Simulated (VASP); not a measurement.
# CsH (F-43m) in VASP: settings compared

Aim: see how the results for CsH move with the level of theory and the settings. Levels: r2SCAN, PBE. Tasks: single point.

All numbers are computed with VASP 6.6.1; they aren't measurements. Logs are shortened: lines on timing, memory, paths and dates and some standing lists are left out, and cuts for length are marked.

### 1 The cell of the first run

Symmetry: F-43m, No. 216, cubic system. Conventional cell: a = 6.990 Å, b = 6.990 Å, c = 6.990 Å, α = 90.00°, β = 90.00°, γ = 90.00°. Within 4.0 Å of Cs (site symmetry -43m) lie 4 H at 3.03 Å. Within 4.0 Å of H (site symmetry -43m) lie 4 Cs at 3.03 Å.

### 2 Single point, r2SCAN

POSCAR

```
CsH
1.0
    0.0000000000      3.4951746506      3.4951746506
    3.4951746506      0.0000000000      3.4951746506
    3.4951746506      3.4951746506      0.0000000000
Cs H
1 1
Direct
    0.0000000000      0.0000000000      0.0000000000
    0.2500000000      0.2500000000      0.2500000000
```

INCAR.step1

```
PREC = Accurate ; ENCUT = 550
ISMEAR = 0 ; SIGMA = 0.01
LREAL = False ; LASPH = True
NELM = 120 ; NBANDS = 12
GGA = PE ; ALGO = Normal
EDIFF = 1E-5 ; LWAVE = True
LCHARG = False ; GGA_COMPAT = False
```

INCAR.step2

```
PREC = Accurate ; ENCUT = 550
EDIFF = 1E-6 ; ISMEAR = 0
SIGMA = 0.01 ; LREAL = False
LASPH = True ; NELM = 120
ALGO = Normal ; ISIF = 2
LWAVE = False ; LCHARG = True
METAGGA = R2SCAN ; LMIXTAU = True
LELF = True ; LVHAR = True
NBANDS = 12 ; ISTART = 1
GGA_COMPAT = False
```

KPOINTS

```
regular mesh
0
Gamma
  6 6 6
```

Potentials or basis: VASP PAW PBE potentials, release 64 (Cs_sv, H).

On the command line:

```console
$ cat potpaw_PBE.64/Cs_sv/POTCAR potpaw_PBE.64/H/POTCAR > POTCAR
$ cp INCAR.step1 INCAR
$ mpirun -np 1 vasp_std > vasp.out
$ cp INCAR.step2 INCAR
$ mpirun -np 1 vasp_std > vasp.out
```

OUTCAR:

```text
PREC = Accurate
   ENCUT = 550
   EDIFF = 1E-6
   ISMEAR = 0
   LREAL = False
   LASPH = True
   NELM = 120
   ISIF = 2
   METAGGA = R2SCAN
   ISTART = 1

 ion  position               nearest neighbor table
   1  0.000  0.000  0.000-
   2  0.250  0.250  0.250-

  LATTYP: Found a face centered cubic cell.
 ALAT       =     6.9903493012

  Lattice vectors:

 A1 = (   0.0000000000,   3.4951746506,   3.4951746506)
 A2 = (   3.4951746506,   0.0000000000,   3.4951746506)
 A3 = (   3.4951746506,   3.4951746506,   0.0000000000)

Analysis of symmetry for initial positions (statically):
=====================================================================
 Subroutine PRICEL returns:
 Original cell was already a primitive cell.

 Routine SETGRP: Setting up the symmetry group for a
 face centered cubic supercell.

 Subroutine GETGRP returns: Found 24 space group operations
 (whereof 24 operations were pure point group operations)
 out of a pool of 48 trial point group operations.

The static configuration has the point symmetry T_d .

Analysis of symmetry for dynamics (positions and initial velocities):
=====================================================================
 Subroutine PRICEL returns:
 Original cell was already a primitive cell.

 Routine SETGRP: Setting up the symmetry group for a
 face centered cubic supercell.

 Subroutine GETGRP returns: Found 24 space group operations
 (whereof 24 operations were pure point group operations)
 out of a pool of 48 trial point group operations.

The dynamic configuration has the point symmetry T_d .

 Subroutine INISYM returns: Found 24 space group operations
 (whereof 24 operations are pure point group operations),
 and found     1 'primitive' translations

----------------------------------------------------------------------------------------

                                     Primitive cell

  volume of cell :      85.3958

  direct lattice vectors                    reciprocal lattice vectors
     0.000000000  3.495174651  3.495174651    -0.143054368  0.143054368  0.143054368
     3.495174651  0.000000000  3.495174651     0.143054368 -0.143054368  0.143054368
     3.495174651  3.495174651  0.000000000     0.143054368  0.143054368 -0.143054368

  length of vectors
     4.942923394  4.942923394  4.942923394     0.247777433  0.247777433  0.247777433

  position of ions in fractional coordinates (direct lattice)
     0.000000000  0.000000000  0.000000000
     0.250000000  0.250000000  0.250000000

  ion indices of the primitive-cell ions
   primitive index   ion index
                 1           1
                 2           2

----------------------------------------------------------------------------------------

 KPOINTS: regular mesh

Automatic generation of k-mesh.
 Grid dimensions read from file:
 generate k-points for:    6    6    6

 Generating k-lattice:

  Cartesian coordinates                     Fractional coordinates (reciprocal lattice)
    -0.023842395  0.023842395  0.023842395     0.166666667  0.000000000  0.000000000
     0.023842395 -0.023842395  0.023842395     0.000000000  0.166666667  0.000000000
     0.023842395  0.023842395 -0.023842395     0.000000000  0.000000000  0.166666667

  Length of vectors
     0.041296239  0.041296239  0.041296239

  Shift w.r.t. Gamma in fractional coordinates (k-lattice)
     0.000000000  0.000000000  0.000000000

 Subroutine IBZKPT returns following result:
 ===========================================

 Found     16 irreducible k-points:

 Following reciprocal coordinates:
            Coordinates               Weight
  0.000000  0.000000  0.000000      1.000000
  0.166667  0.000000  0.000000      8.000000
  0.333333  0.000000  0.000000      8.000000
  0.500000  0.000000  0.000000      4.000000
  0.166667  0.166667  0.000000      6.000000
  0.333333  0.166667  0.000000     24.000000
[... 8 lines left out ...]
 -0.333333  0.333333  0.166667     24.000000
 -0.333333  0.500000  0.166667     12.000000
   k-points           NKPTS =     16   k-points in BZ     NKDIM =     16   number of bands    NBANDS=     12
   number of dos      NEDOS =    301   number of ions     NIONS =      2
   total plane-waves  NPLWV =  64000
   dimension x,y,z NGX =    40 NGY =   40 NGZ =   40
   dimension x,y,z NGXF=    80 NGYF=   80 NGZF=   80
   ions per type =               1   1
   NGX,Y,Z   is equivalent  to a cutoff of  13.45, 13.45, 13.45 a.u.
   NGXF,Y,Z  is equivalent  to a cutoff of  26.91, 26.91, 26.91 a.u.
 SYSTEM =  unknown system
   PREC   = accura    normal or accurate (medium, high low for compatibility)
   ISTART =      1    job   : 0-new  1-cont  2-samecut
   ICHARG =      0    charge: 1-file 2-atom 10-const
   ISPIN  =      1    spin polarized calculation?
   LNONCOLLINEAR =      F non collinear calculations
   LSORBIT =      F    spin-orbit coupling
   LASPH  =      T    aspherical Exc in radial PAW
   ENCUT  =  550.0 eV  40.42 Ry    6.36 a.u.   9.45  9.45  9.45*2*pi/ulx,y,z
   NELM   =    120;   NELMIN=  2; NELMDL=  0     # of ELM steps
   EDIFF  = 0.1E-05   stopping-criterion for ELM
   LREAL  =      F    real-space projection
   EDIFFG = 0.1E-04   stopping-criterion for IOM
   NSW    =      0    number of steps for IOM
   IBRION =     -1    ionic relax: 0-MD 1-quasi-New 2-CG
   NFREE  =      0    steps in history (QN), initial steepest desc. (CG)
   ISIF   =      2    stress and relaxation
   ISYM   =      2    0-nonsym 1-usesym 2-fastsym
   POTIM  = 0.5000    time-step for ionic-motion
   TEBEG  =    0.0;   TEEND  =   0.0 temperature during run
   PSTRESS=    0.0 pullay stress
   NELECT =      10.0000    total number of electrons
   NUPDOWN=      -1.0000    fix difference up-down
   EMIN   =  10.00;   EMAX   =-10.00  energy-range for DOS
   EFERMI =   0.00;   METHOD = LEGACY
   ISMEAR =     0;   SIGMA  =   0.01  broadening in eV -4-tet -1-fermi 0-gaus
   EFERMI_NEDOS =   21; number of points for ismear=-14 and -15
   IALGO  =     38    algorithm
   IMIX   =      4    mixing-type and parameters
     AMIX     =   0.40;   BMIX     =  1.00
     AMIX_MAG =   1.60;   BMIX_MAG =  1.00
  volume/ion in A,a.u.               =      42.70       288.14
  Fermi-wavevector in a.u.,A,eV,Ry     =   0.800933  1.513543  8.728042  0.641493
  Thomas-Fermi vector in A             =   1.908323
   LORBIT       =      0    0 simple, 1 ext, 2 COOP (PROOUT), +10 PAW based schemes
   METAGGA = R2SCAN    functional components
   LHFCALC =     F    Hartree Fock is set to
   AEXX    =    0.0000 exact exchange contribution
   IVDW    =     0    specifies the selected vdW correction
   LEPSILON=     F    determine dielectric tensor
   LRPA    =     F    only Hartree local field effects (RPA)
 non-spin polarized calculation
 Gauss-broadening in eV      SIGMA  =   0.01
  energy-cutoff  :      550.00
  volume of cell :       85.40
 maximum number of plane-waves:      2529
 NGX is ok and might be reduce to    40
   NGX = 19   NGY = 19   NGZ = 19

 number of electron      10.0000000 magnetization

 Free energy of the ion-electron system (eV)
  ---------------------------------------------------
  ext. energy  EPLUGINS =         0.00000000
  ---------------------------------------------------
  free energy    TOTEN  =       -28.81064916 eV

  energy without entropy =      -28.81064916  energy(sigma->0) =      -28.81064916

 E-fermi :  -1.1718     XC(G=0):  -6.3317

 val. band max:       -1.2148645848   @ k =  -0.3333   0.5000   0.1667
 cond. band min:       1.9349652464   @ k =   0.5000   0.5000   0.0000
 fundamental gap:      3.1498298312
 Fermi energy:        -1.1718062272

 k-point     1 :       0.0000    0.0000    0.0000
  band No.  band energies     occupation
      1     -22.9665      2.00000
      2      -9.2641      2.00000
      3      -9.2641      2.00000
      4      -9.2641      2.00000
      5      -2.2210      2.00000
      6       3.2701      0.00000
      7       4.3624      0.00000
      8       4.3624      0.00000
      9       4.3624      0.00000
     10       6.0062      0.00000
     11       6.0062      0.00000
     12       9.2305      0.00000

 k-point     2 :       0.1667    0.0000    0.0000
  band No.  band energies     occupation
      1     -22.9597      2.00000
      2      -9.3707      2.00000
      3      -9.2761      2.00000
      4      -9.2761      2.00000
      5      -1.9950      2.00000
      6       2.6548      0.00000
      7       4.5143      0.00000
      8       4.5143      0.00000
      9       5.3022      0.00000
     10       5.7586      0.00000
     11       5.7586      0.00000
     12       8.2843      0.00000

 k-point     3 :       0.3333    0.0000    0.0000
  band No.  band energies     occupation
      1     -22.9460      2.00000
      2      -9.5698      2.00000
      3      -9.2999      2.00000
      4      -9.2999      2.00000
      5      -1.6165      2.00000
      6       2.4829      0.00000
      7       4.4211      0.00000
      8       4.4211      0.00000
      9       5.6252      0.00000
     10       6.2273      0.00000
     11       6.2273      0.00000
     12       8.5112      0.00000
[... 166 lines left out ...]
 k-point    15 :      -0.3333    0.3333    0.1667
  band No.  band energies     occupation
      1     -22.9324      2.00000
      2      -9.5806      2.00000
      3      -9.4676      2.00000
      4      -9.3639      2.00000
      5      -1.2613      2.00000
      6       2.7350      0.00000
      7       3.1939      0.00000
      8       4.7869      0.00000
      9       6.1990      0.00000
     10       7.2114      0.00000
     11       7.4436      0.00000
     12       8.0826      0.00000

 k-point    16 :      -0.3333    0.5000    0.1667
  band No.  band energies     occupation
      1     -22.9301      2.00000
      2      -9.5964      2.00000
      3      -9.4555      2.00000
      4      -9.3965      2.00000
      5      -1.2149      2.00000
      6       2.3610      0.00000
      7       3.4087      0.00000
      8       4.9207      0.00000
      9       7.1005      0.00000
     10       7.3617      0.00000
     11       7.3903      0.00000
     12       7.6136      0.00000

------------------------ aborting loop because EDIFF is reached ----------------------------------------

  FORCE on cell =-STRESS in cart. coord.  units (eV):
  Direction    XX          YY          ZZ          XY          YZ          ZX
  --------------------------------------------------------------------------------------
  -------------------------------------------------------------------------------------
  Total        0.0120888      0.0120888      0.0120888      0.0000000      0.0000000      0.0000000
  in kB        0.2268076      0.2268076      0.2268076      0.0000000      0.0000000      0.0000000
  external PRESSURE =       0.2268076 kB  Pullay stress =       0.0000000 kB

 VOLUME and BASIS-vectors are now :
 -----------------------------------------------------------------------------
  energy-cutoff  :      550.00
  volume of cell :       85.40
      direct lattice vectors                 reciprocal lattice vectors
     0.000000000  3.495174651  3.495174651    -0.143054368  0.143054368  0.143054368
     3.495174651  0.000000000  3.495174651     0.143054368 -0.143054368  0.143054368
     3.495174651  3.495174651  0.000000000     0.143054368  0.143054368 -0.143054368

 POSITION                                       TOTAL-FORCE (eV/Angst)
 -----------------------------------------------------------------------------------
      0.00000      0.00000      0.00000         0.000000      0.000000     -0.000000
      1.74759      1.74759      1.74759        -0.000000     -0.000000      0.000000
 -----------------------------------------------------------------------------------
    total drift:                                0.000000      0.000000      0.000000

  FREE ENERGIE OF THE ION-ELECTRON SYSTEM (eV)
  ---------------------------------------------------
  free  energy   TOTEN  =       -28.8106491641 eV

  energy  without entropy=      -28.8106491641  energy(sigma->0) =      -28.81064916
```

It took 95 s on 1 thread of Intel Xeon 8481C, shared host; peak memory 0.26 GiB.

What came out:

| Property | Result |
| --- | --- |
| Free energy | -28.8106 eV |
| Pressure | 0.0 GPa |
| Band gap on the k mesh | 3.15 eV (least direct gap 3.18 eV) |

Caveat: the structure was generated, so it needn't be the stable form of CsH; the PAW data sets were made with another functional, which shifts forces and pressure a little; spin-orbit coupling is left out, which moves the levels of the heavy elements. A k mesh can miss the band edges.

### 3 Single point, PBE

INCAR

```
SYSTEM = CsH
PREC     = Accurate       ! precision mode
ENCUT    = 500            ! plane-wave cutoff, eV
EDIFF    = 1E-6           ! SCF threshold, eV
ISMEAR   = 0              ! smearing method
SIGMA    = 0.01           ! smearing width, eV
LREAL    = .False.        ! projectors in reciprocal space
LASPH    = .True.         ! aspherical terms in the spheres
NELM     = 120            ! most SCF steps
ALGO     = Normal         ! electronic algorithm
ISIF     = 2              ! what is computed and relaxed
LWAVE    = .False.        ! write WAVECAR
LCHARG   = .True.         ! write CHGCAR
GGA      = PE             ! functional
LELF     = .True.         ! ELF
LVHAR    = .True.       
NBANDS   = 12             ! bands
GGA_COMPAT= .False.
```

KPOINTS

```
Automatic mesh
0
Gamma
  6 6 6
  0 0 0
```

POSCAR is that of step 2.

Potentials or basis: VASP PAW PBE potentials, release 64 (Cs_sv, H).

On the command line:

```console
$ cat potpaw_PBE.64/Cs_sv/POTCAR potpaw_PBE.64/H/POTCAR > POTCAR
$ mpirun -np 1 vasp_std > vasp.out
```

Wall time 18 s (1 thread of Intel Xeon 8481C, shared host); peak memory 0.2 GiB.

Results (log left out):

```yaml
Free_energy: -4.4439 eV
Pressure: 0.0 GPa
Band_gap_on_the_k_mesh: 2.88 eV (least direct gap 2.91 eV)
```

Levels at points of the mesh, in eV from the valence-band top:
| k point | band 1 | band 2 | band 3 | band 4 | band 5 | band 6 | band 7 | band 8 | band 9 | band 10 |
| --- | --- | --- | --- | --- | --- | --- | --- | --- | --- | --- |
| (0.00, 0.00, 0.00) | -21.12 | -7.79 | -7.79 | -7.79 | -1.05 | 4.22 | 5.09 | 5.09 | 5.09 | 6.64 |
| (0.50, 0.00, 0.00) | -21.09 | -8.18 | -7.84 | -7.84 | -0.28 | 3.65 | 5.02 | 5.02 | 6.40 | 7.67 |
| (0.50, 0.50, 0.00) | -21.08 | -8.17 | -7.92 | -7.92 | -0.03 | 2.88 | 4.35 | 7.61 | 7.61 | 7.73 |

Caveat: the structure was generated, so it needn't be the stable form of CsH; spin-orbit coupling is left out, which moves the levels of the heavy elements. A k mesh can miss the band edges.

### 4 Single point, r2SCAN

POSCAR is that of step 3.

INCAR.step1

```
SYSTEM = CsH
ALGO = Normal
EDIFF = 1E-5
ENCUT = 550
GGA = PE
GGA_COMPAT = .False.
ISMEAR = 0
LASPH = .True.
LCHARG = .False.
LREAL = .False.
LWAVE = .True.
NBANDS = 12
NELM = 120
PREC = Accurate
SIGMA = 0.01
```

INCAR.step2

```
SYSTEM = CsH
ALGO = Normal
EDIFF = 1E-6
ENCUT = 550
GGA_COMPAT = .False.
ISIF = 2
ISMEAR = 0
ISTART = 1
LASPH = .True.
LCHARG = .True.
LELF = .True.
LMIXTAU = .True.
LREAL = .False.
LVHAR = .True.
LWAVE = .False.
METAGGA = R2SCAN
NBANDS = 12
NELM = 120
PREC = Accurate
SIGMA = 0.01
```

KPOINTS

```
k-points
0
Gamma
  6 6 6
  0 0 0
```

On the command line:

```console
$ cat potpaw_PBE.64/Cs_sv/POTCAR potpaw_PBE.64/H/POTCAR > POTCAR
$ cp INCAR.step1 INCAR
$ mpirun -np 1 vasp_std > vasp.out
$ cp INCAR.step2 INCAR
$ mpirun -np 1 vasp_std > vasp.out
```

Wall time 1.8 min (1 thread of Intel Xeon 8481C, shared host); peak memory 0.26 GiB.

Results (log left out):

```
Free energy            : -28.8106 eV
Pressure               : 0.0 GPa
Band gap on the k mesh : 3.15 eV (least direct gap 3.18 eV)
```

Levels at points of the mesh, in eV from the valence-band top:
```
           k point  band 1  band 2  band 3  band 4  band 5  band 6  band 7  band 8  band 9  band 10
(0.00, 0.00, 0.00)  -21.75   -8.05   -8.05   -8.05   -1.01    4.48    5.58    5.58    5.58     7.22
(0.50, 0.00, 0.00)  -21.72   -8.45   -8.10   -8.10   -0.26    3.93    5.48    5.48    6.65     8.28
(0.50, 0.50, 0.00)  -21.72   -8.44   -8.18   -8.18   -0.03    3.15    4.68    8.11    8.11     8.33
```

Caveat: the structure was generated, so it needn't be the stable form of CsH; the PAW data sets were made with another functional, which shifts forces and pressure a little; spin-orbit coupling is left out, which moves the levels of the heavy elements. A k mesh can miss the band edges.
